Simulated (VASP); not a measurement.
Runs of VASP 6.6.1 on CmFeSi. The structure is that of space group P-6m2 (No. 187), or close to it. The cells are those of the table. 

```tsv
task	potentials or basis	cell	k mesh	cutoff (eV)	gap on the mesh (eV)	pressure (GPa)	moment (μB)
relaxation of shape and atoms at fixed volume	VASP PAW PBE potentials, release 64 (Cm, Fe, Si)	relaxed from a = 4.063, b = 4.063, c = 4.375 Å, angles 90.0, 90.0, 120.0°, 3 atoms	6 × 6 × 4	600	none	-18.2	(b)
single point	VASP PAW PBE potentials, release 64 (Cm, Fe, Si)	a = 4.012, b = 4.012, c = 3.779 Å, angles 90.0, 90.0, 120.0°, 3 atoms	10 × 10 × 8	520	none	-0.3	5.71
single point	VASP PAW PBE potentials, release 64 (Cm, Fe_sv, Si)	a = 4.013, b = 4.013, c = 3.778 Å, angles 90.0, 90.0, 120.0°, 3 atoms	10 × 10 × 8	600	none	-8.9	0.89
single point	VASP PAW PBE potentials, release 64 (Cm, Fe, Si)	a = 4.190, b = 4.190, c = 4.114 Å, angles 90.0, 90.0, 120.0°, 3 atoms	6 × 6 × 4	520	none	(a)	0.72
```

Alike in all rows: level PBEsol; spin collinear, ferrimagnetic start; smearing gaussian 0.05 eV.

**Question.** Estimate the missing entries.

**Answer.** (a) -19.0; (b) 0.70.

Caveats: some runs use coarse meshes; the magnetic or orbital state may not be the lowest; the PAW data sets were made with another functional, which shifts forces and pressure a little; spin-orbit coupling is left out, which moves the levels of the heavy elements; the cell stands under tension (at least some runs).

A k mesh can miss the band edges, and the runs leave out spin-orbit coupling on Cm.

A gap of «none» marks levels without a gap at the run's occupations.

The runs don't all hold the same shells in valence.

Wall times with 3 atoms in the input: PBEsol cell relaxation, 3.2 min; PBEsol single point (3 runs), 1.8 to 12 min each. They ran on one MPI rank of Intel Xeon 6975P-C (Granite Rapids) or Intel Xeon Platinum 8259CL (Skylake/Cascade Lake). Launch command: `mpirun -np 1 vasp_std > vasp.out`. Each time covers all that its run computed. The hosts were shared with other jobs.
